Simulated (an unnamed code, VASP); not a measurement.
**ScAl2Sb2As: VASP beside the unnamed code**

```
Sc Al Sb As
1.0
     5.14525    0.00000    0.00000
    -2.57263    4.45592    0.00000
     0.00000    0.00000    5.62637
Sc Al Sb As
1 2 2 1
Direct
  0.00000 0.00000 0.50000
  0.66667 0.33333 0.77962
  0.33333 0.66667 0.22038
  0.66667 0.33333 0.27123
  0.33333 0.66667 0.72877
  0.00000 0.00000 0.00000
```

Change from the starting cell: species swapped into the LiYbCu2P2 type (P-3m1, No. 164).

Alike in both runs: functional PBE; k mesh 12 × 12 × 8; occupations gaussian, width 0.1 eV; no spin polarisation.

The unnamed code relaxed the structure, and its values are those at the end. VASP's run is a single point on that final structure, the one shown.

|  | VASP | unnamed code |
| --- | --- | --- |
| version | VASP 6.6.1 | unnamed code |
| potentials or method | VASP PAW PBE potentials, release 64 (Sc_sv, Al, Sb, As) | scalar-relativistic, plane waves, PAW |
| plane-wave cutoff (eV) | 520 | 420 |
| valence electrons in the cell | 32 | 62 |

VASP gave:

```
gap on the k mesh at the Fermi level (eV) : none
pressure (GPa)                            : 0.1
```

What did the unnamed code give for the same quantities?

gap on the k mesh at the Fermi level (eV): none; pressure (GPa): 0.0.

A gap of «none» marks a metal or a gap that the smearing closes. The functional is the same, so the differences come from potentials, cutoffs and numerics. VASP's potentials hold 32 valence electrons a cell and the unnamed code's 62, so a difference there can come from the potentials and not from the codes.

Neither program's run includes spin-orbit coupling.

How long it took:

- unnamed code: 107 s of wall time on 1 thread of an Intel Xeon Gold 6455B (Sapphire Rapids), started by `dft run input.yaml --threads 1 --pin off --max-ram 2560MiB --backend cpu --events-out ev --progress --plain --runs-dir out`.

Each time is that of a single run on a host shared with other jobs, which can slow it. The unnamed code's time covers its whole relaxation, of 5 steps. The unnamed code was a development build.
